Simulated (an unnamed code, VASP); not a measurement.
One calculation of Sb, two programs

INCAR

```
PREC = Accurate ; ENCUT = 400
EDIFF = 1E-6 ; ISMEAR = 0
SIGMA = 0.05 ; LREAL = False
LASPH = True ; NELM = 120
ALGO = Normal ; ISIF = 2
LWAVE = False ; LCHARG = True
LDIPOL = True ; IDIPOL = 3
DIPOL = 0.5 0.5 0.388 ; GGA = PE
IVDW = 12 ; LELF = True
LVHAR = True ; LVACPOTAV = True
NBANDS = 38 ; GGA_COMPAT = False
NELMDL = -8
```

KPOINTS

```
Automatic mesh
0
Gamma
  9 9 1
```

File POSCAR:

```
Sb
1.0
    4.0686848921      0.0000000000      0.0000000000
   -2.0343424461      3.5235844766      0.0000000000
    0.0000000000      0.0000000000     20.8000277116
Sb
4
Direct
    0.3333333333      0.6666666667      0.2956733491
    0.6666666667      0.3333333333      0.2163458656
    0.8888888889      1.0000000000      0.5600967399
    0.5555555556      1.3333333333      0.4807692564
```

Input for the unnamed code:

```yaml
crystal:
  lattice:
    - [4.0686853555, 0.0, 0.0]
    - [-2.0343426777, 3.5235848779, 0.0]
    - [0.0, 0.0, 20.8000291998]
  atoms:
    - { symbol: Sb, position: [0.3333333333, 0.6666666667, 0.2956733638] }
    - { symbol: Sb, position: [0.6666666667, 0.3333333333, 0.2163458501] }
    - { symbol: Sb, position: [0.8888888889, 1.0, 0.5600967714] }
    - { symbol: Sb, position: [0.5555555556, 1.3333333333, 0.4807692578] }
basis:
  ecutwfc: 420
kpoints:
  mp_grid: { grid: [9, 9, 1] }
hamiltonian:
  xc: pbe
  dispersion: d3bj
scf:
  occupations: { method: gaussian, width: 0.05 }
output:
  forces: true
  eigenvalues: true
efield:
  axis: 3
  dipole_correction: true
  ramp_width: 0.04
```

Alike in both runs: task single point; functional PBE; dispersion D3(BJ); k mesh 9 × 9 × 1; occupations gaussian, width 0.05 eV; no spin polarisation.

|  | VASP | unnamed code |
| --- | --- | --- |
| version | VASP 6.6.1 | unnamed code |
| potentials or method | VASP PAW PBE potentials, release 64 (Sb_d_GW) | scalar-relativistic, plane waves, PAW |
| plane-wave cutoff (eV) | 400 | 420 |
| valence electrons in the cell | 60 | 60 |

|  | VASP | unnamed code | unnamed code less VASP |
| --- | --- | --- | --- |
| gap on the k mesh at the Fermi level (eV) | 0.88 | 0.88 | -0.002 |
| least direct gap on the mesh (eV) | 1.51 | 1.51 | -0.001 |
| rms of the force components (eV/Å) | 0.048 | 0.049 | +0.0012 |

Atom by atom the forces differ by 0.001 eV/Å (rms over components).

Neither program's run includes spin-orbit coupling.

How long it took:

- unnamed code: 18 s of wall time on 1 thread of an Intel Xeon Platinum 8559C (Emerald Rapids), started by `dft run input.yaml --threads 1 --pin off --max-ram 3072MiB --backend cpu --events-out ev --progress --plain --runs-dir out`.

Each time is that of a single run on a host shared with other jobs, which can slow it. A run may also have computed things that aren't shown. The unnamed code was a development build. These times show the scale of the cost.
